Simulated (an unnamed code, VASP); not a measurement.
**SnSe: VASP beside the unnamed code**

```
Sn Se
1.0
    11.31198    0.00000    0.00000
     0.00000    4.11324    0.00000
     0.00000    0.00000    4.32319
Sn Se
4 4
Cartesian
  1.3243 1.0283 0.4181
  4.3317 3.0849 2.5797
  6.9803 1.0283 1.7434
  9.9877 3.0849 3.9050
  4.0454 1.0283 0.1076
  1.6106 3.0849 2.2692
  9.7014 1.0283 2.0540
  7.2666 3.0849 4.2156
```

Alike in both runs: functional LDA; k mesh 4 × 10 × 8; occupations gaussian, width 0.02 eV; no spin polarisation.

The unnamed code relaxed the structure, and its values are those at the end. VASP's run is a single point on that final structure, the one shown.

|  | VASP | unnamed code |
| --- | --- | --- |
| version | VASP 6.6.1 | unnamed code |
| potentials or method | VASP PAW LDA potentials, release 64 (Sn_d, Se) | scalar-relativistic, plane waves, PAW |
| plane-wave cutoff (eV) | 520 | 420 |
| valence electrons in the cell | 80 | 120 |

|  | VASP | unnamed code | unnamed code less VASP |
| --- | --- | --- | --- |
| gap on the k mesh at the Fermi level (eV) | 0.43 | 0.43 | +0.006 |
| least direct gap on the mesh (eV) | 0.46 | 0.48 | +0.022 |
| pressure (GPa) | 0.1 | 0.0 | -0.12 |
| rms of the force components (eV/Å) | 0.014 | 0.002 | -0.0126 |

LDA's correlation is that of Perdew and Zunger in VASP and of Perdew and Wang (1992) in the unnamed code. VASP's potentials hold 80 valence electrons a cell and the unnamed code's 120, so a difference there can come from the potentials and not from the codes.

How long it took:

- unnamed code: 221 s of wall time on 2 threads of an Arm Neoverse V1, started by `dft run input.yaml --threads 2 --pin off --max-ram 6144MiB --backend cpu --events-out ev --progress --plain --runs-dir out`.

Each run was timed once on a shared host, so it is rough. The unnamed code's time covers its whole relaxation, of 4 steps. The unnamed code was a development build. These times show the scale of the cost.
